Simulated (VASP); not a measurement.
# Zr6SiO16 (a cell with a defect) in VASP: single point with PBE

Aim: the single point of Zr6SiO16 (a cell with a defect) with PBE.

Program: VASP 6.6.1. These are calculated values, not measurements. Logs are shortened: lines on timing, memory, paths and dates and some standing lists are left out, and cuts for length are marked.

## (1) The cell of the first run

The cell holds a defect, 23 atoms: a = 7.358 Å, b = 7.358 Å, c = 7.358 Å, α = 121.05°, β = 121.05°, γ = 88.20°.

## (2) Single point, PBE

Input file INCAR:

```
SYSTEM = Zr6SiO16
ALGO = Normal ; EDIFF = 1E-6
ENCUT = 520 ; GGA = PE
GGA_COMPAT = .FALSE. ; ISIF = 2
ISMEAR = -1 ; LASPH = .TRUE.
LCHARG = .FALSE. ; LREAL = .FALSE.
LWAVE = .FALSE. ; NBANDS = 103
NELECT = 176.0 ; NELM = 120
PREC = Accurate ; SIGMA = 0.01
```

Input file KPOINTS:

```
k-points
0
G
  1 1 1
  0 0 0
```

Input file POSCAR:

```
Zr6SiO16
1.0
   -3.6208091400      3.6208091400      5.2841687500
    3.6208091400     -3.6208091400      5.2841687500
    3.6208091400      3.6208091400     -5.2841687500
Zr Si O
6 1 16
Direct
    0.0317922110      0.0327577708      0.0203551606
   -0.0398233452      0.4955770476      0.4765209137
    0.5221025770     -0.0187054272      0.5242675984
    0.5155972015      0.5091076966     -0.0196099332
    0.0120139534      0.0093577918      0.5004385004
    0.5046769424      0.0019705941      0.0004153640
   -0.4876805581      0.5096257379     -0.4996299424
    0.3991159791      0.2300992771      0.2585355305
    0.4746060799      0.6382250155      0.7421901308
    0.8810428194      0.0729700222      0.6958081949
    0.8803957269      0.6829338211      0.3049391404
    0.1860228550      0.3962981747      0.7428406378
    0.1565676921      0.9407618434      0.2579264279
    0.6297562809      0.3448830626      0.1477166495
    0.7002340568      0.9797435529      0.8531321408
    0.3253222252      0.0107271147      0.6821421361
    0.4234225026      0.6286110130      0.3460368577
    0.8316299086      0.1410012431      0.3188158823
    0.7856790676      0.5752300693      0.6547678038
    0.0785854047      0.3522899278      0.2679864231
    0.1561462391      0.8317667657      0.8092188534
    0.5875083494      0.3082928307      0.7327530460
    0.5257194898      0.8445910337      0.1916230005
```

Potentials or basis: VASP PAW PBE potentials, release 64 (Zr_sv, Si, O).

On the command line:

```console
> cat potpaw_PBE.64/Zr_sv/POTCAR potpaw_PBE.64/Si/POTCAR potpaw_PBE.64/O/POTCAR > POTCAR
> mpirun -np 1 vasp_gam > vasp.out
```

OUTCAR:

```text
SYSTEM = Zr6SiO16
   EDIFF = 1E-6
   ENCUT = 520
   GGA = PE
   ISIF = 2
   ISMEAR = -1
   LASPH = .TRUE.
   LREAL = .FALSE.
   NELECT = 176.0
   NELM = 120
   PREC = Accurate

 ion  position               nearest neighbor table
   1  0.032  0.033  0.020-  13 1.97  20 1.99  15 2.02  21 2.11  10 2.24   8 2.29  19 2.80   3 3.48
                             7 3.52   6 3.55   2 3.61   5 3.67   2 3.68   5 3.70   3 3.80   6 3.81
   2  0.960  0.496  0.477-  20 1.97  14 2.08  21 2.13  19 2.15  11 2.20  18 2.22  12 2.28   7 3.38
                             4 3.47   6 3.50   1 3.61   5 3.67   1 3.68   5 3.72   4 3.80   6 3.87
   3  0.522  0.981  0.524-  22 1.97  15 2.08  23 2.13  17 2.15  10 2.20  16 2.22  13 2.27   7 3.38
                             1 3.48   6 3.50   4 3.61   5 3.67   4 3.68   5 3.72   1 3.80   6 3.87
   4  0.516  0.509  0.980-  12 1.97  22 1.99  14 2.02  23 2.11  11 2.24   9 2.28  17 2.81   2 3.47
                             7 3.52   6 3.55   3 3.61   5 3.67   3 3.68   5 3.70   2 3.80   6 3.81
   5  0.012  0.009  0.500-  18 1.98  16 1.98  10 1.98  11 1.98  12 2.36  13 2.36  23 2.91  21 2.91
                             6 3.62   6 3.62   1 3.67   4 3.67   3 3.67   2 3.67   1 3.70   4 3.70
   6  0.505  0.002  0.000-  18 2.05  16 2.05  15 2.16  14 2.16  21 2.19  23 2.19   8 2.28   9 2.28
                             3 3.50   2 3.50   4 3.55   1 3.55   5 3.62   5 3.62   1 3.81   4 3.81
   7  0.512  0.510  0.500-  17 1.65  19 1.65   8 1.70   9 1.70   3 3.38   2 3.38   4 3.52   1 3.52

   8  0.399  0.230  0.259-   7 1.70   6 2.28   1 2.29
   9  0.475  0.638  0.742-   7 1.70   6 2.28   4 2.28
  10  0.881  0.073  0.696-   5 1.98   3 2.20   1 2.24
  11  0.880  0.683  0.305-   5 1.98   2 2.20   4 2.24
  12  0.186  0.396  0.743-   4 1.97   2 2.28   5 2.36
  13  0.157  0.941  0.258-   1 1.97   3 2.27   5 2.36
  14  0.630  0.345  0.148-   4 2.02   2 2.08   6 2.16
  15  0.700  0.980  0.853-   1 2.02   3 2.08   6 2.16
  16  0.325  0.011  0.682-   5 1.98   6 2.05   3 2.22
  17  0.423  0.629  0.346-   7 1.65   3 2.15   4 2.81
  18  0.832  0.141  0.319-   5 1.98   6 2.05   2 2.22
  19  0.786  0.575  0.655-   7 1.65   2 2.15   1 2.80
  20  0.079  0.352  0.268-   2 1.97   1 1.99
  21  0.156  0.832  0.809-   1 2.11   2 2.13   6 2.19   5 2.91
  22  0.588  0.308  0.733-   3 1.97   4 1.99
  23  0.526  0.845  0.192-   4 2.11   3 2.13   6 2.19   5 2.91

  LATTYP: Found a body centered tetragonal cell.
 ALAT       =     7.2416182800
 C/A-ratio  =     1.4593889227

  Lattice vectors:

 A1 = (  -3.6208091400,   3.6208091400,   5.2841687500)
 A2 = (   3.6208091400,  -3.6208091400,   5.2841687500)
 A3 = (   3.6208091400,   3.6208091400,  -5.2841687500)

Analysis of symmetry for initial positions (statically):
=====================================================================
 Subroutine PRICEL returns:
 Original cell was already a primitive cell.

 Routine SETGRP: Setting up the symmetry group for a
 body centered tetragonal supercell.

 Subroutine GETGRP returns: Found  1 space group operations
 (whereof  1 operations were pure point group operations)
 out of a pool of 16 trial point group operations.

The static configuration has the point symmetry C_1 .

Analysis of symmetry for dynamics (positions and initial velocities):
=====================================================================
 Subroutine PRICEL returns:
 Original cell was already a primitive cell.

 Routine SETGRP: Setting up the symmetry group for a
 body centered tetragonal supercell.

 Subroutine GETGRP returns: Found  1 space group operations
 (whereof  1 operations were pure point group operations)
 out of a pool of 16 trial point group operations.

The dynamic configuration has the point symmetry C_1 .

 Subroutine INISYM returns: Found  1 space group operations
 (whereof  1 operations are pure point group operations),
 and found     1 'primitive' translations

----------------------------------------------------------------------------------------

                                     Primitive cell

  volume of cell :     277.1073

  direct lattice vectors                    reciprocal lattice vectors
    -3.620809140  3.620809140  5.284168750     0.000000000  0.138090681  0.094622262
     3.620809140 -3.620809140  5.284168750     0.138090681  0.000000000  0.094622262
     3.620809140  3.620809140 -5.284168750     0.138090681  0.138090681  0.000000000

  length of vectors
     7.358189793  7.358189793  7.358189793     0.167398951  0.167398951  0.195289714

  position of ions in fractional coordinates (direct lattice)
     0.031792211  0.032757771  0.020355161
     0.960176655  0.495577048  0.476520914
     0.522102577  0.981294573  0.524267598
     0.515597202  0.509107697  0.980390067
     0.012013953  0.009357792  0.500438500
     0.504676942  0.001970594  0.000415364
[... 15 lines left out ...]
     0.587508349  0.308292831  0.732753046
     0.525719490  0.844591034  0.191623001

  ion indices of the primitive-cell ions
   primitive index   ion index
                 1           1
                 2           2
                 3           3
                 4           4
                 5           5
                 6           6
[... 15 lines left out ...]
                22          22
                23          23

----------------------------------------------------------------------------------------

 KPOINTS: k-points

Automatic generation of k-mesh.
 Grid dimensions read from file:
 generate k-points for:    1    1    1

 Generating k-lattice:

  Cartesian coordinates                     Fractional coordinates (reciprocal lattice)
     0.000000000  0.138090681  0.094622262     1.000000000  0.000000000  0.000000000
     0.138090681  0.000000000  0.094622262     0.000000000  1.000000000  0.000000000
     0.138090681  0.138090681  0.000000000     0.000000000  0.000000000  1.000000000

  Length of vectors
     0.167398951  0.167398951  0.195289714

  Shift w.r.t. Gamma in fractional coordinates (k-lattice)
     0.000000000  0.000000000  0.000000000

 Subroutine IBZKPT returns following result:
 ===========================================

 Found      1 irreducible k-points:

 Following reciprocal coordinates:
            Coordinates               Weight
  0.000000  0.000000  0.000000      1.000000
   k-points           NKPTS =      1   k-points in BZ     NKDIM =      1   number of bands    NBANDS=    103
   number of dos      NEDOS =    301   number of ions     NIONS =     23
   total plane-waves  NPLWV = 175616
   dimension x,y,z NGX =    56 NGY =   56 NGZ =   56
   dimension x,y,z NGXF=   112 NGYF=  112 NGZF=  112
   ions per type =               6   1  16
   NGX,Y,Z   is equivalent  to a cutoff of  12.65, 12.65, 12.65 a.u.
   NGXF,Y,Z  is equivalent  to a cutoff of  25.30, 25.30, 25.30 a.u.
 SYSTEM =  Zr6SiO16
   PREC   = accura    normal or accurate (medium, high low for compatibility)
   ISTART =      0    job   : 0-new  1-cont  2-samecut
   ICHARG =      2    charge: 1-file 2-atom 10-const
   ISPIN  =      1    spin polarized calculation?
   LNONCOLLINEAR =      F non collinear calculations
   LSORBIT =      F    spin-orbit coupling
   LASPH  =      T    aspherical Exc in radial PAW
   ENCUT  =  520.0 eV  38.22 Ry    6.18 a.u.  13.68 13.68 13.68*2*pi/ulx,y,z
   NELM   =    120;   NELMIN=  2; NELMDL= -5     # of ELM steps
   EDIFF  = 0.1E-05   stopping-criterion for ELM
   LREAL  =      F    real-space projection
   EDIFFG = 0.1E-04   stopping-criterion for IOM
   NSW    =      0    number of steps for IOM
   IBRION =     -1    ionic relax: 0-MD 1-quasi-New 2-CG
   NFREE  =      0    steps in history (QN), initial steepest desc. (CG)
   ISIF   =      2    stress and relaxation
   ISYM   =      2    0-nonsym 1-usesym 2-fastsym
   POTIM  = 0.5000    time-step for ionic-motion
   TEBEG  =    0.0;   TEEND  =   0.0 temperature during run
   PSTRESS=    0.0 pullay stress
   NELECT =     176.0000    total number of electrons
   NUPDOWN=      -1.0000    fix difference up-down
   EMIN   =  10.00;   EMAX   =-10.00  energy-range for DOS
   EFERMI =   0.00;   METHOD = LEGACY
   ISMEAR =    -1;   SIGMA  =   0.01  broadening in eV -4-tet -1-fermi 0-gaus
   EFERMI_NEDOS =   21; number of points for ismear=-14 and -15
   IALGO  =     38    algorithm
   IMIX   =      4    mixing-type and parameters
     AMIX     =   0.40;   BMIX     =  1.00
     AMIX_MAG =   1.60;   BMIX_MAG =  1.00
  volume/ion in A,a.u.               =      12.05        81.30
  Fermi-wavevector in a.u.,A,eV,Ry     =   1.407223  2.659267 26.943317  1.980278
  Thomas-Fermi vector in A             =   2.529504
   LORBIT       =      0    0 simple, 1 ext, 2 COOP (PROOUT), +10 PAW based schemes
   GGA     = PE    functional components
   LHFCALC =     F    Hartree Fock is set to
   AEXX    =    0.0000 exact exchange contribution
   IVDW    =     0    specifies the selected vdW correction
   LEPSILON=     F    determine dielectric tensor
   LRPA    =     F    only Hartree local field effects (RPA)
 non-spin polarized calculation
  energy-cutoff  :      520.00
  volume of cell :      277.11
 maximum number of plane-waves:      3740
 NGX is ok and might be reduce to    54
   NGX = 27   NGY = 27   NGZ = 27

 number of electron     176.0000006 magnetization

 Free energy of the ion-electron system (eV)
  ---------------------------------------------------
  ext. energy  EPLUGINS =         0.00000000
  ---------------------------------------------------
  free energy    TOTEN  =      -179.82236246 eV

  energy without entropy =     -179.82236246  energy(sigma->0) =     -179.82236246

 E-fermi :   5.1558     XC(G=0): -10.9468

 val. band max:        4.8536376010   @ k =   0.0000   0.0000   0.0000
 cond. band min:       8.7803187433   @ k =   0.0000   0.0000   0.0000
 fundamental gap:      3.9266811422
 Fermi energy:         5.1558061541

 k-point     1 :       0.0000    0.0000    0.0000
  band No.  band energies     occupation
      1     -43.0830      2.00000
      2     -42.9420      2.00000
      3     -42.9400      2.00000
      4     -42.8217      2.00000
      5     -42.8210      2.00000
      6     -42.7951      2.00000
[... 92 lines left out ...]
     99      10.1151      0.00000
    100      10.1874      0.00000
 [bands above 100 left out]

------------------------ aborting loop because EDIFF is reached ----------------------------------------

  FORCE on cell =-STRESS in cart. coord.  units (eV):
  Direction    XX          YY          ZZ          XY          YZ          ZX
  --------------------------------------------------------------------------------------
  -------------------------------------------------------------------------------------
  Total       48.3139470     58.6135494     57.1986545      0.4516416     -0.0069759     -0.0072064
  in kB      279.3413102    338.8914940    330.7108622      2.6112990     -0.0403334     -0.0416660
  external PRESSURE =     316.3145555 kB  Pullay stress =       0.0000000 kB

 VOLUME and BASIS-vectors are now :
 -----------------------------------------------------------------------------
  energy-cutoff  :      520.00
  volume of cell :      277.11
      direct lattice vectors                 reciprocal lattice vectors
    -3.620809140  3.620809140  5.284168750     0.000000000  0.138090681  0.094622262
     3.620809140 -3.620809140  5.284168750     0.138090681  0.000000000  0.094622262
     3.620809140  3.620809140 -5.284168750     0.138090681  0.138090681  0.000000000

 POSITION                                       TOTAL-FORCE (eV/Angst)
 -----------------------------------------------------------------------------------
      0.07720      0.07021      0.23353        -0.046398     -0.004097      0.017340
      0.04316      3.40762      5.17443         0.049620      0.022077     -0.018091
      3.56092      0.23563      5.17389        -0.049484     -0.021349     -0.016939
      3.52631      3.57330      0.23417         0.046513      0.001973      0.017731
      1.80237      1.82161     -2.53147        -0.000442     -0.000142      0.025785
     -1.81870      1.82171      2.67502         0.000135     -0.000694     -0.037108
[... 15 lines left out ...]
      1.64217      3.66415      0.86157         0.007390     -0.009959      0.042610
      1.84840     -0.46074      6.22838         0.001658      0.001200      0.012102
 -----------------------------------------------------------------------------------
    total drift:                               -0.000362      0.000537     -0.000270

  FREE ENERGIE OF THE ION-ELECTRON SYSTEM (eV)
  ---------------------------------------------------
  free  energy   TOTEN  =      -179.8223624650 eV

  energy  without entropy=     -179.8223624650  energy(sigma->0) =     -179.82236246
```

Wall time 1.7 min (1 thread of Intel Xeon 8481C, shared host); peak memory 0.41 GiB.

What came out:

```yaml
Free_energy: -179.8224 eV
Largest_force: 0.057 eV/Å
```

Forces on the atoms (eV/Å):
```
Zr  -0.046 -0.004  0.017
Zr   0.050  0.022 -0.018
Zr  -0.049 -0.021 -0.017
Zr   0.047  0.002  0.018
Zr   0.000  0.000  0.026
Zr   0.000 -0.001 -0.037
Si   0.001  0.002 -0.044
O   -0.025 -0.005 -0.015
O    0.026  0.006 -0.014
O    0.027 -0.002 -0.029
O   -0.026  0.003 -0.030
O   -0.008 -0.040 -0.026
O    0.009  0.039 -0.024
O   -0.004  0.004 -0.020
O    0.005 -0.003 -0.020
O   -0.010  0.017  0.027
O    0.003 -0.037  0.034
O    0.009 -0.016  0.028
O   -0.004  0.036  0.033
O   -0.008  0.010  0.043
O   -0.003 -0.002  0.012
O    0.007 -0.010  0.043
O    0.002  0.001  0.012
```

Caveat: the k points lie up to 1.05 Å⁻¹ apart, too coarse for converged energies, forces and pressures; the cell carries a net charge on a neutralising background, which shifts energy and pressure; the cell is charged against a uniform background, so pressure and absolute levels hang on convention.
